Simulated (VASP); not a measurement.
ZnAu:

```
Zn Au
1.0
     2.90881    0.00000    0.00000
    -1.45441    2.51910    0.00000
     0.00000    0.00000    4.36164
Zn Au
1 1
Direct
  0.66667 0.33333 0.00000
  0.00000 0.00000 0.50000
```

```yaml
Program: VASP 6.6.1
Task: relaxation of cell and atoms
Functional: PBE
Potentials_or_basis: VASP PAW PBE potentials, release 64 (Zn, Au)
Cutoff: 600 eV
k_mesh: 6 × 6 × 4
Occupations: gaussian, width 0.1 eV
Spin: no spin polarisation
```

At the start: pressure 4.4 GPa; volume 15.98 Å³/atom.

**Question.** Where does the relaxation end?

**Answer.** Over 3 steps the energy falls by 7.2 meV/atom and the volume is 16.54 Å³/atom (+3.5 %); space group P-6m2 (No. 187, to 0.1 Å) before and after.

The path:
| step | energy change (eV) | largest force (eV/Å) | pressure (GPa) | volume (Å³) |
| --- | --- | --- | --- | --- |
| 1 | 0.0000 | 0.0000 | 4.36 | 31.96 |
| 2 | -0.0055 | 0.0000 | -2.92 | 34.02 |
| 3 | -0.0145 | 0.0000 | 0.08 | 33.07 |

Final structure:
```yaml
crystal:
  lattice:
    - [2.94303, 0.00000, 0.00000]
    - [-1.47152, 2.54874, 0.00000]
    - [0.00000, 0.00000, 4.40891]
  atoms:
    - { symbol: Zn, position: [0.66667, 0.33333, 0.00000] }
    - { symbol: Au, position: [0.00000, 0.00000, 0.50000] }
```

Caveat: the k points lie up to 0.41 Å⁻¹ apart in the final cell, too coarse for converged energies and pressures of a metal.

Time and hardware: the PBE cell relaxation behind this (2 atoms in its input) took 53 s on one MPI rank of virtual AMD Turin. Launch command: `mpirun -np 1 vasp_std > vasp.out`. The host was shared with other jobs.
